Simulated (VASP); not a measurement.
A run of VASP 6.6.1 is set up as follows.

File INCAR:

```
SYSTEM = NbN
ALGO = Normal
EDIFF = 1E-6
ENCUT = 600
GGA_COMPAT = .False.
ISIF = 2
ISMEAR = 0
ISPIN = 2
LASPH = .True.
LCHARG = .False.
LDAU = .True.
LDAUJ = 0 0
LDAUL = 2 -1
LDAUPRINT = 1
LDAUTYPE = 2
LDAUU = 3 0
LMAXMIX = 4
LORBIT = 11
LREAL = .False.
LWAVE = .False.
MAGMOM = 0.06 -0.01
NBANDS = 20
NELM = 200
PREC = Accurate
SIGMA = 0.05
```

Contents of KPOINTS:

```
k-points
0
Gamma
  7 7 7
  0 0 0
```

File POSCAR:

```
NbN
1.0
    0.0000000000      2.1945007300      2.1945007300
    2.1945007300      0.0000000000      2.1945007300
    2.1945007300      2.1945007300      0.0000000000
Nb N
1 1
Direct
    0.5000000000      0.5000000000      0.5000000000
    0.0000000000      0.0000000000      0.0000000000
```

Potentials or basis: VASP PAW LDA potentials, release 64 (Nb_sv, N).

The run is started by

```bash
$ cat potpaw_LDA.64/Nb_sv/POTCAR potpaw_LDA.64/N/POTCAR > POTCAR
$ mpirun -np 1 vasp_std > vasp.out
```

(1) Estimate the net moment.

(2) Predict the pressure.

(3) What does it give for the band gap on the k mesh?

Answers

(1) 0.00 μB per cell.

(2) -0.4 GPa.

(3) zero (filled and empty bands overlap).

The LDA+U single point behind this (2 atoms in its input) took 56 s of wall time on one MPI rank of Intel Xeon 8259CL. The host was shared with other jobs.
